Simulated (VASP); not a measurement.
**Cu: relaxation of cell and atoms with PBE**

The system is Cu.

```
Cu
1.0
     0.00000    1.79096    1.79096
     1.79096    0.00000    1.79096
     1.79096    1.79096    0.00000
Cu
1
Direct
  0.00000 0.00000 0.00000
```

| Quantity | Value |
| --- | --- |
| Program | VASP 6.6.1 |
| Task | relaxation of cell and atoms |
| Functional | PBE |
| Potentials or basis | VASP PAW PBE potentials, release 64 (Cu) |
| Cutoff | 600 eV |
| k mesh | 20 × 20 × 20 |
| Occupations | methfessel-paxton, width 0.2 eV |
| Spin | no spin polarisation |
| Dipole correction | no |
| Further INCAR settings | ALGO = Normal; EDIFF = 1e-07; IBRION = 2; EDIFFG = -0.002; NSW = 100; ISIF = 3 |

The relaxed volume is 12.01 Å³/atom and the relaxed cell is a = 2.570 Å, b = 2.570 Å, c = 2.570 Å, α = 60.00°, β = 60.00°, γ = 60.00°. The space group after relaxing (to 0.1 Å) is Fm-3m (No. 225). The energy gained by relaxing is 10.5 meV/atom. The ionic steps are 3. The pressure after relaxing is 0.0 GPa and the band gap on the k mesh is zero (an odd number of electrons rules out a gap without spin polarisation).

Step by step:
| step | energy change (eV) | largest force (eV/Å) | pressure (GPa) | volume (Å³) |
| --- | --- | --- | --- | --- |
| 1 | 0.0000 | 0.0000 | 6.79 | 11.49 |
| 2 | -0.0073 | 0.0000 | -3.26 | 12.32 |
| 3 | -0.0105 | 0.0000 | 0.02 | 12.01 |

Final structure:
```
Cu
1.0
     0.00000    1.81753    1.81753
     1.81753    0.00000    1.81753
     1.81753    1.81753    0.00000
Cu
1
Direct
  0.00000 0.00000 0.00000
```

Levels at points of the mesh, in eV from the Fermi level:
| k point | band 2 | band 3 | band 4 | band 5 | band 6 | band 7 | band 8 | band 9 |
| --- | --- | --- | --- | --- | --- | --- | --- | --- |
| (0.00, 0.00, 0.00) | -2.95 | -2.95 | -2.95 | -2.14 | -2.14 | 22.49 | 25.01 | 25.01 |
| (0.50, 0.00, 0.00) | -2.98 | -2.98 | -1.59 | -1.59 | -0.93 | 3.70 | 20.99 | 21.84 |
| (0.50, 0.50, 0.00) | -4.30 | -1.61 | -1.45 | -1.45 | 1.54 | 7.03 | 12.98 | 12.98 |

Wall time 56 s on 1 thread of Intel Xeon 8481C, on a shared host, peak memory 0.16 GiB.

PBE usually gives volumes a little too large and moduli too small. Zero-point motion and thermal expansion aren't in these numbers.
